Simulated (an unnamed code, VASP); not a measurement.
## One calculation of HgTe, two programs

```xyz
2
Lattice="0.0000 3.1586 3.4910 3.1586 0.0000 3.4910 3.1586 3.1586 0.0000" Properties=species:S:1:pos:R:3 pbc="T T T"
Hg    0.0000    0.0000    0.0000
Te    4.7378    4.7378    5.2366
```

Change from the starting cell: strain -0.050 along x and y, +0.050 along z, atoms carried along.

Alike in both runs: task single point; functional PBE; k mesh 16 × 16 × 16; occupations gaussian, width 0.15 eV; no spin polarisation.

|  | VASP | unnamed code |
| --- | --- | --- |
| version | VASP 6.6.1 | unnamed code |
| potentials or method | VASP PAW PBE potentials, release 64 (Hg, Te) | scalar-relativistic, plane waves, PAW |
| plane-wave cutoff (eV) | 520 | 420 |
| valence electrons in the cell | 18 | 36 |

```csv
,VASP,unnamed code,unnamed code less VASP
gap on the k mesh at the Fermi level (eV),none,none,-
pressure (GPa),2.0,2.0,-0.05
"traceless stress, the component that is largest in VASP (GPa)",-1.10,-1.10,+0.001
```

A gap of «none» marks a metal or a gap that the smearing closes. The functional is the same, so the differences come from potentials, cutoffs and numerics. VASP's potentials hold 18 valence electrons a cell and the unnamed code's 36, so a difference there can come from the potentials and not from the codes.

Neither program's run includes spin-orbit coupling.

Cost of the runs:

- unnamed code: 6.2 s of wall time on 2 threads of an AMD EPYC 9R45 (Zen 5), started by `dft run input.yaml --threads 2 --pin off --max-ram 5120MiB --backend cpu --events-out ev --progress --plain --runs-dir out`.

Each time is that of a single run on a host shared with other jobs, which can slow it. A run may also have computed things that aren't shown. The unnamed code was a development build. These times show the scale of the cost.
